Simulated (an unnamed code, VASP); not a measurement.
**MnSi7C8 in VASP and in the unnamed code**

```
CELL_PARAMETERS angstrom
0.00000 4.35800 4.35800
4.35800 0.00000 4.35800
4.35800 4.35800 0.00000
ATOMIC_POSITIONS crystal
Mn 0.00000 0.00000 0.00000
Si 0.99883 0.99883 0.50117
Si 0.99883 0.50117 0.99883
Si 0.99883 0.50117 0.50117
Si 0.50117 0.99883 0.99883
Si 0.50117 0.99883 0.50117
Si 0.50117 0.50117 0.99883
Si 0.50000 0.50000 0.50000
C 0.13041 0.13041 0.13041
C 0.13041 0.13041 0.60877
C 0.13041 0.60877 0.13041
C 0.12525 0.62492 0.62492
C 0.60877 0.13041 0.13041
C 0.62492 0.12525 0.62492
C 0.62492 0.62492 0.12525
C 0.62492 0.62492 0.62492
```

Alike in both runs: task single point; functional PBEsol; k mesh 3 × 3 × 3; occupations gaussian, width 0.05 eV; collinear spin; Hubbard terms Mn d U = 3.5 eV.

|  | VASP | unnamed code |
| --- | --- | --- |
| version | VASP 6.6.1 | unnamed code |
| potentials or method | VASP PAW PBE potentials, release 64 (Mn_sv, Si, C) | scalar-relativistic, plane waves, PAW |
| plane-wave cutoff (eV) | 700 | 420 |
| valence electrons in the cell | 75 | 75 |

The unnamed code gave:

```
gap on the k mesh at the Fermi level (eV)                     : none
pressure (GPa)                                                : 4.5
rms of the force components (eV/Å)                            : 0.002
net moment per atom (μB)                                      : 0.19
size of the moment on the site where the two differ most (μB) : 3.03
```

Task: Estimate VASP's values.

Result: gap on the k mesh at the Fermi level (eV): none; pressure (GPa): 4.2; rms of the force components (eV/Å): 0.057; net moment per atom (μB): 0.19; size of the moment on the site where the two differ most (μB): 3.31.

VASP's potentials were made for PBE, not for PBEsol. Site moments also hang on the region over which each program counts them. The programs project onto different local orbitals, so the same U acts differently, and such runs can settle in different states. Atom by atom the forces differ by 0.057 eV/Å (rms over components). A gap of «none» marks a metal or a gap that the smearing closes. The unnamed code's warnings: filled band counts differ across k points, specified occupation not kept, symmetry narrowed by occupation matrices.

The k mesh is coarse, so the values compare programs but aren't converged.

Time and hardware:

|  | VASP | unnamed code |
| --- | --- | --- |
| wall time | not given | 10 s |
| run on | 1 core | 4 threads |
| processor | AMD EPYC 7R13 (Zen 3) | Intel Xeon at 2.7 GHz |
| launch command | `mpirun -np 1 vasp_std > vasp.out` | `dft run input.yaml --threads 4 --pin off --max-ram 8192MiB --backend cpu --events-out ev --progress --plain --runs-dir out` |

Each run was timed once on a shared host, so it is rough. A run may also have computed things that aren't shown. The unnamed code was a development build. These times show the scale of the cost.
